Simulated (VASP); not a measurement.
Wanted: the native input for a VASP 6.6.1 run.

```yaml
Task: single point
Functional: PBEsol
Potentials_or_basis: VASP PAW PBE potentials, release 64 (Zn)
Cutoff: 520 eV
k_mesh: 14 × 14 × 7
Occupations: methfessel-paxton, width 0.1 eV
Spin: no spin polarisation
Dipole_correction: no
Further_INCAR_settings: ALGO = Normal; EDIFF = 1e-07; NBANDS = 19
```

The structure of Zn lies in POSCAR:

```
Zn
1.0
    2.6023445571      0.0000000000      0.0000000000
   -1.3011722786      2.2536964959      0.0000000000
    0.0000000000      0.0000000000      4.5123072769
Zn
2
Direct
    0.3333333333      0.6666666667      0.2500000000
    0.6666666667      0.3333333333      0.7500000000
```

These files were run (other wordings do the same):

INCAR

```
SYSTEM = Zn
  ALGO = Normal
  EDIFF = 1E-7
  ENCUT = 520
  GGA = PS
  ISIF = 2
  ISMEAR = 1
  LASPH = .TRUE.
  LCHARG = .FALSE.
  LREAL = .FALSE.
  LWAVE = .FALSE.
  NBANDS = 19
  NELM = 60
  PREC = Accurate
  SIGMA = 0.1
```

KPOINTS

```
k-points
0
G
  14 14 7
  0 0 0
```

Potentials or basis: VASP PAW PBE potentials, release 64 (Zn).

Run with:

```sh
$ cat potpaw_PBE.64/Zn/POTCAR > POTCAR
$ mpirun -np 1 vasp_std > vasp.out
```

Results of the run:

The pressure is 6.6 GPa. The band gap on the k mesh is zero (bands 12 and 13 overlap by 3.41 eV).

Caveat: the cell stands under pressure; the PAW data sets were made with another functional, which shifts forces and pressure a little.

It took 46 s on 1 thread of Intel(R) Xeon(R) Platinum 8259CL CPU @ 2.50GHz (Skylake/Cascade Lake), on a shared host, peak memory 0.16 GiB.
